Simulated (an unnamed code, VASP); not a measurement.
SnO2: VASP beside the unnamed code

```xyz
6
Lattice="4.8225 0.0000 0.0000 0.0000 4.8225 0.0000 0.0000 0.0000 3.5045" Properties=species:S:1:pos:R:3 pbc="T T T"
Sn    2.4113    2.4113    1.7523
Sn    0.0000    0.0000    0.0000
O     1.4848    1.4849    0.0000
O     3.8961    0.9264    1.7523
O     0.9264    3.8961    1.7523
O     3.3377    3.3377    0.0000
```

Alike in both runs: functional PBE; k mesh 6 × 6 × 10; occupations gaussian, width 0.05 eV; no spin polarisation.

The unnamed code relaxed the structure, and its values are those at the end. VASP's run is a single point on that final structure, the one shown.

|  | VASP | unnamed code |
| --- | --- | --- |
| version | VASP 6.6.1 | unnamed code |
| potentials or method | VASP PAW PBE potentials, release 64 (Sn_d, O) | scalar-relativistic, plane waves, PAW |
| plane-wave cutoff (eV) | 520 | 520 |
| valence electrons in the cell | 52 | 52 |

|  | VASP | unnamed code | unnamed code less VASP |
| --- | --- | --- | --- |
| gap on the k mesh at the Fermi level (eV) | 0.07 | 0.07 | 0.000 |
| least direct gap on the mesh (eV) | 0.36 | 0.35 | -0.014 |
| pressure (GPa) | -12.4 | -12.8 | -0.42 |

The unnamed code's warnings: stress scf threshold loose.

Cost of the runs:

|  | VASP | unnamed code |
| --- | --- | --- |
| wall time | not given | 8.6 s |
| run on | 1 core | 2 threads |
| processor | Intel Xeon Platinum 8559C (Emerald Rapids) | AMD EPYC 9R45 (Zen 5) |
| launch command | `mpirun -np 1 vasp_std > vasp.out` | `dft run input.yaml --threads 2 --pin off --max-ram 4096MiB --backend cpu --events-out ev --progress --plain --runs-dir out` |

Each time is that of a single run on a host shared with other jobs, which can slow it. The unnamed code's time covers its whole relaxation, of 3 steps. The unnamed code was a development build.
